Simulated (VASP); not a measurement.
Here is a VASP 6.6.1 calculation.

INCAR

```
SYSTEM = NaTlS2
PREC = Accurate
ENCUT = 600
EDIFF = 1E-6
ISMEAR = -1
SIGMA = 0.02
LREAL = .FALSE.
LASPH = .TRUE.
NELM = 80
ALGO = Normal
ISIF = 3
LWAVE = .FALSE.
LCHARG = .FALSE.
IBRION = 2
NSW = 80
EDIFFG = -0.005
```

KPOINTS

```
Automatic mesh
0
G
  6 6 4
  0 0 0
```

The input POSCAR:

```
NaTlS2
1.0
    4.1628286536      0.0000000000      0.0000000000
    0.0000000000      4.1628286536      0.0000000000
    0.0000000000      0.0000000000      6.6717627341
Na S Tl
1 2 1
Direct
    0.0000000000      0.0000000000      0.0000000000
    0.0000000000      0.5000000000      0.2706010969
    0.5000000000      0.0000000000      0.7293989031
    0.5000000000      0.5000000000      0.5000000000
```

Potentials or basis: VASP PAW LDA potentials, release 64 (Na_pv, S, Tl_d).

Command:

```bash
$ cat potpaw_LDA.64/Na_pv/POTCAR potpaw_LDA.64/S/POTCAR potpaw_LDA.64/Tl_d/POTCAR > POTCAR
$ mpirun -np 1 vasp_std > vasp.out
```

**Question.** Predict the space group after relaxing (to 0.1 Å).

**Answer.** P-4m2 (No. 115).

**Question.** What does it give for the band gap on the k mesh?

**Answer.** 0.73 eV.

**Question.** What does it give for the relaxed cell?

**Answer.** a = 4.032 Å, b = 4.032 Å, c = 6.525 Å, α = 90.00°, β = 90.00°, γ = 90.00°.

**Question.** What does it give for the relaxed volume?

**Answer.** 26.53 Å³/atom.

Final structure:
```xyz
4
Lattice="4.0325 0.0000 0.0000 0.0000 4.0325 0.0000 0.0000 0.0000 6.5255" Properties=species:S:1:pos:R:3 pbc="T T T"
Na    0.0000    0.0000    0.0000
S     0.0000    2.0162    1.7533
S     2.0162    0.0000    4.7721
Tl    2.0162    2.0162    3.2627
```

Caveat: spin-orbit coupling is left out, which moves the levels of the heavy elements.

Time and hardware: the LDA cell relaxation behind this (4 atoms in its input) took 5.2 min of wall time on one MPI rank of Intel Xeon Platinum 8124M (Skylake/Cascade Lake). The host was shared, so the time is rough.
